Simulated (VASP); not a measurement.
# RbGeN: single point with PBE

Crystal: RbGeN.

```xyz
3
Lattice="3.6838 -3.5331 -0.3463 3.6838 3.5331 -0.3463 -1.7041 0.0000 3.4917" Properties=species:S:1:pos:R:3 pbc="T T T"
Rb    0.0000    0.0000    0.0000
Ge    3.6838    0.0000   -0.3463
N     2.8317    0.0000    1.3995
```

* Program: VASP 6.6.1
* Task: single point
* Functional: PBE
* Potentials or basis: VASP PAW PBE potentials, release 64 (Rb_sv, Ge_d, N)
* Cutoff: 520 eV
* k mesh: 4 × 4 × 4
* Occupations: gaussian, width 0.1 eV
* Spin: no spin polarisation
* Dipole correction: no
* Further INCAR settings: ALGO = Normal; EDIFF = 1e-06; NBANDS = 21

```
Pressure               : 0.1 GPa
Band gap on the k mesh : zero (band 14 reaches 1.81 eV, above the bottom of band 15 at 1.39 eV)
```

Stress tensor (GPa, compression positive):
```
 0.02  0.00  0.00
 0.00  0.30  0.00
 0.00  0.00 -0.05
```

Levels at points of the mesh, in eV from the Fermi level:
| k point | band 10 | band 11 | band 12 | band 13 | band 14 | band 15 | band 16 | band 17 | band 18 | band 19 |
| --- | --- | --- | --- | --- | --- | --- | --- | --- | --- | --- |
| (0.00, 0.00, 0.00) | -11.60 | -5.04 | -4.34 | -2.69 | -2.62 | 1.94 | 2.68 | 2.97 | 3.28 | 4.57 |
| (0.50, 0.00, 0.00) | -11.51 | -5.07 | -4.04 | -3.63 | -2.90 | 1.58 | 2.48 | 4.14 | 4.86 | 6.40 |
| (0.50, 0.50, 0.00) | -11.62 | -5.06 | -4.09 | -3.17 | -2.95 | 2.33 | 2.53 | 2.71 | 6.13 | 6.46 |
| (0.00, 0.00, 0.50) | -11.45 | -9.12 | -1.94 | -1.80 | 0.15 | 0.45 | 1.73 | 3.91 | 4.94 | 5.69 |
| (0.50, 0.00, 0.50) | -11.60 | -8.98 | -1.69 | -1.54 | -0.38 | -0.27 | 2.13 | 3.86 | 5.92 | 6.12 |
| (0.50, 0.50, 0.50) | -11.45 | -9.12 | -1.95 | -1.80 | 0.14 | 0.43 | 1.74 | 3.92 | 4.94 | 5.74 |

Wall time 36 s on 1 thread of Intel(R) Xeon(R) Platinum 8488C (Sapphire Rapids), on a shared host, peak memory 0.23 GiB.

Caveat: the k points lie up to 0.47 Å⁻¹ apart.
